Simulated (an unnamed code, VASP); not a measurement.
**SnSe2 in VASP and in the unnamed code**

Contents of INCAR:

```
  PREC = Accurate
  ENCUT = 520
  EDIFF = 1E-6
  ISMEAR = 0
  SIGMA = 0.05
  LREAL = False
  LASPH = True
  NELM = 80
  ALGO = Normal
  ISIF = 2
  LWAVE = False
  LCHARG = False
  GGA = PE
  NBANDS = 20
```

Contents of KPOINTS:

```
Automatic mesh
0
Gamma
  12 12 6
```

Contents of POSCAR:

```
SnSe2
1.0
    3.8109987816      0.0000000000      0.0000000000
   -1.9054993908      3.3004217586      0.0000000000
    0.0000000000      0.0000000000      6.1370000000
Sn Se
1 2
Direct
    0.0000000000      0.0000000000      0.0000000000
    0.1470809460      0.5303204561      0.2500000000
    0.6666666667      0.3333333333      0.7500000000
```

Input for the unnamed code:

```yaml
crystal:
  lattice:
    - [3.8109987816, 0.0, 0.0]
    - [-1.9054993908, 3.3004217586, 0.0]
    - [0.0, 0.0, 6.137]
  atoms:
    - { symbol: Sn, position: [0.0, 0.0, 0.0] }
    - { symbol: Se, position: [0.147080946, 0.5303204561, 0.25] }
    - { symbol: Se, position: [0.6666666667, 0.3333333333, 0.75] }
basis:
  ecutwfc: 420
kpoints:
  mp_grid: { grid: [12, 12, 6] }
hamiltonian:
  xc: pbe
scf:
  occupations: { method: gaussian, width: 0.05 }
output:
  forces: true
  stress: true
  eigenvalues: true
```

Alike in both runs: task single point; functional PBE; k mesh 12 × 12 × 6; occupations gaussian, width 0.05 eV; no spin polarisation.

|  | VASP | unnamed code |
| --- | --- | --- |
| version | VASP 6.6.1 | unnamed code |
| potentials or method | VASP PAW PBE potentials, release 64 (Sn_d, Se) | scalar-relativistic, plane waves, PAW |
| plane-wave cutoff (eV) | 520 | 420 |
| valence electrons in the cell | 26 | 46 |

|  | VASP | unnamed code | unnamed code less VASP |
| --- | --- | --- | --- |
| gap on the k mesh at the Fermi level (eV) | none | none | - |
| pressure (GPa) | 9.4 | 9.3 | -0.07 |
| traceless stress, the component that is largest in VASP (GPa) | 6.34 | 6.35 | +0.017 |
| rms of the force components (eV/Å) | 1.390 | 1.387 | -0.0028 |

Atom by atom the forces differ by 0.008 eV/Å (rms over components). A gap of «none» marks a metal or a gap that the smearing closes. VASP's potentials hold 26 valence electrons a cell and the unnamed code's 46, so a difference there can come from the potentials and not from the codes.

Cost of the runs:

- unnamed code: 32 s of wall time on 1 thread of an Intel Xeon 6975P-C (Granite Rapids), started by `dft run input.yaml --threads 1 --pin off --max-ram 2560MiB --backend cpu --events-out ev --progress --plain --runs-dir out`.

Each run was timed once on a shared host, so it is rough. A time includes anything else that the run computed. The unnamed code was a development build.
